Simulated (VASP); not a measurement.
Write the native input for VASP 6.6.1 that does the following.

* Task: single point
* Functional: PBE
* Potentials or basis: VASP PAW PBE potentials, release 64 (Ge_d)
* Cutoff: 410 eV
* k mesh: 1 × 1 × 1
* Occupations: gaussian, width 0.05 eV
* Spin: collinear spin
* Starting moments: [0.4, 0.4, 0.4, 0.4, 0.4, 0.4, 0.4, 0.4, 0.4] μB
* Dipole correction: no
* Further INCAR settings: ALGO = Normal; EDIFF = 1e-06; NBANDS = 77

The structure of Ge9 lies in POSCAR:

```
Ge
1.0
   12.8000000000      0.0000000000      0.0000000000
    0.0000000000     14.6000000000      0.0000000000
    0.0000000000      0.0000000000     14.9000000000
Ge
9
Direct
    0.4336505648      0.2727132775      0.4956390537
    0.4685066748      0.7049190811      0.4811152735
    0.5055713958      0.5498999821      0.4214475814
    0.4338463618      0.4940380533      0.2775773030
    0.4642395931      0.4835783449      0.7001685133
    0.5035222478      0.4205416595      0.5495815907
    0.4105151116      0.6041102534      0.5994035007
    0.6210254006      0.5648106277      0.5638979448
    0.3795021052      0.3927917087      0.3957187214
```

One way to write it, as run:

INCAR

```
SYSTEM = Ge
PREC     = Accurate       ! precision mode
ENCUT    = 410            ! plane-wave cutoff, eV
EDIFF    = 1E-6           ! SCF threshold, eV
ISMEAR   = 0              ! smearing method
SIGMA    = 0.05           ! smearing width, eV
LREAL    = .FALSE.        ! projectors in reciprocal space
LASPH    = .TRUE.         ! aspherical terms in the spheres
NELM     = 200            ! most SCF steps
ALGO     = Normal         ! electronic algorithm
ISIF     = 2              ! what is computed and relaxed
LWAVE    = .FALSE.        ! write WAVECAR
LCHARG   = .TRUE.         ! write CHGCAR
ISPIN    = 2              ! spin polarisation
MAGMOM   = 0.4 0.4 0.4 0.4 0.4 0.4 0.4 0.4 0.4 ! initial moments
LORBIT   = 11             ! projections on sites
GGA      = PE             ! functional
LELF     = .TRUE.         ! ELF
LVHAR    = .TRUE.       
NBANDS   = 77             ! bands
GGA_COMPAT= .FALSE.
```

KPOINTS

```
regular mesh
0
G
  1 1 1
  0 0 0
```

Potentials or basis: VASP PAW PBE potentials, release 64 (Ge_d).

Command:

```bash
$ cat potpaw_PBE.64/Ge_d/POTCAR > POTCAR
$ mpirun -np 1 vasp_gam > vasp.out
```

Results of the run:

```json
{
  "Largest force": "0.036 eV/Å",
  "Gap between the frontier levels": "0.92 eV",
  "Net moment": "0.00 μB per cell",
  "Valence electrons inside the program's atomic spheres": "Ge 12.20, 12.21, 12.33, 12.29, 12.17, 12.30 (each value once)"
}
```

Wall time 18 min on 1 thread of AMD EPYC 7R13 Processor (Zen 3) (shared host), peak memory 1.9 GiB.
